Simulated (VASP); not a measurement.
Write the native input for VASP 6.6.1 that does the following.

```yaml
Task: single point
Functional: r2SCAN
Potentials_or_basis: VASP PAW PBE potentials, release 64 (K_sv, F)
Cutoff: 520 eV
k_mesh: 6 × 6 × 6
Occupations: gaussian, width 0.01 eV
Spin: no spin polarisation
Dipole_correction: no
Further_INCAR_settings: ALGO = Normal; EDIFF = 1e-06; NBANDS = 24
```

KF:

```
K F
1.0
     4.48500    0.00000    0.00000
    -2.24250    3.88413    0.00000
     0.00000    0.00000    5.27130
K F
2 2
Cartesian
  0.0000 2.5894 -0.3295
  2.2425 1.2947 2.3062
  0.0000 2.5894 2.3062
  2.2425 1.2947 4.9418
```

One way to write it, as run:

POSCAR

```
KF
1.0
    4.4850022171      0.0000000000      0.0000000000
   -2.2425011086      3.8841258561      0.0000000000
    0.0000000000      0.0000000000      5.2712956397
K F
2 2
Direct
    0.3333333333      0.6666666667     -0.0625000000
    0.6666666667      0.3333333333      0.4375000000
    0.3333333333      0.6666666667      0.4375000000
    0.6666666667      0.3333333333      0.9375000000
```

INCAR.step1

```
PREC     = Accurate       # precision mode
ENCUT    = 520            # plane-wave cutoff, eV
ISMEAR   = 0              # smearing method
SIGMA    = 0.01           # smearing width, eV
LREAL    = False          # projectors in reciprocal space
LASPH    = True           # aspherical terms in the spheres
NELM     = 100            # most SCF steps
NBANDS   = 24             # bands
GGA      = PE             # functional
ALGO     = Normal         # electronic algorithm
EDIFF    = 1E-4           # SCF threshold, eV
LWAVE    = True           # write WAVECAR
LCHARG   = False          # write CHGCAR
```

INCAR.step2

```
PREC     = Accurate       # precision mode
ENCUT    = 520            # plane-wave cutoff, eV
EDIFF    = 1E-6           # SCF threshold, eV
ISMEAR   = 0              # smearing method
SIGMA    = 0.01           # smearing width, eV
LREAL    = False          # projectors in reciprocal space
LASPH    = True           # aspherical terms in the spheres
NELM     = 100            # most SCF steps
ALGO     = Normal         # electronic algorithm
ISIF     = 2              # what is computed and relaxed
LWAVE    = False          # write WAVECAR
LCHARG   = False          # write CHGCAR
METAGGA  = R2SCAN         # meta-GGA
LMIXTAU  = True         
NBANDS   = 24             # bands
ISTART   = 1
```

KPOINTS

```
regular mesh
0
Gamma
  6 6 6
```

Potentials or basis: VASP PAW PBE potentials, release 64 (K_sv, F).

The run is started by

```console
$ cat potpaw_PBE.64/K_sv/POTCAR potpaw_PBE.64/F/POTCAR > POTCAR
$ cp INCAR.step1 INCAR
$ mpirun -np 1 vasp_std > vasp.out
$ cp INCAR.step2 INCAR
$ mpirun -np 1 vasp_std > vasp.out
```

Results of the run:

| Quantity | Value |
| --- | --- |
| Pressure | 0.0 GPa |
| Band gap on the k mesh | 5.95 eV |

Caveat: the structure was generated, so it needn't be the stable form of KF; the PAW data sets were made with another functional, which shifts forces and pressure a little.

Run time: 120 s on 1 thread of Intel(R) Xeon(R) Platinum 8488C (Sapphire Rapids), on a shared host, peak memory 0.25 GiB.
